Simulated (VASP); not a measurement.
Write the native input for VASP 6.6.1 that does the following.

* Task: single point
* Functional: PBE
* Potentials or basis: VASP PAW PBE potentials, release 64 (Sn_d)
* Cutoff: 500 eV
* k mesh: 6 × 6 × 6
* Occupations: fermi-dirac, width 0.1 eV
* Spin: no spin polarisation
* Dipole correction: no
* Further INCAR settings: ALGO = Normal; EDIFF = 1e-06; NBANDS = 21

The structure of Sn lies in POSCAR:

```
Sn
1.0
   -3.3274830819      0.0000000000      3.3274830819
    0.0000000000      3.3274830819      3.3274830819
   -3.3274830819      3.3274830819      0.0000000000
Sn
2
Direct
    0.0000000000      0.0000000000      0.0000000000
    0.2500000000      0.2500000000      0.2500000000
```

This isn't the form of Sn at room conditions, which is tetragonal (white tin).

The input as run:

INCAR

```
ALGO = Normal ; EDIFF = 1E-6
ENCUT = 500 ; GGA = PE
GGA_COMPAT = False ; ISIF = 2
ISMEAR = -1 ; LASPH = True
LCHARG = False ; LREAL = False
LWAVE = False ; NBANDS = 21
NELM = 120 ; PREC = Accurate
SIGMA = 0.1
```

KPOINTS

```
k-points
0
Gamma
  6 6 6
```

Potentials or basis: VASP PAW PBE potentials, release 64 (Sn_d).

Command:

```sh
$ cat potpaw_PBE.64/Sn_d/POTCAR > POTCAR
$ mpirun -np 1 vasp_std > vasp.out
```

Results of the run:

| Property | Result |
| --- | --- |
| Pressure | 0.1 GPa |
| Band gap on the k mesh | zero (bands 14 and 15 overlap by 0.23 eV) |

Caveat: spin-orbit coupling is left out, which moves the levels of the heavy elements.

Run time: 17 s on 1 thread of Intel Xeon 8481C, on a shared host, peak memory 0.2 GiB.
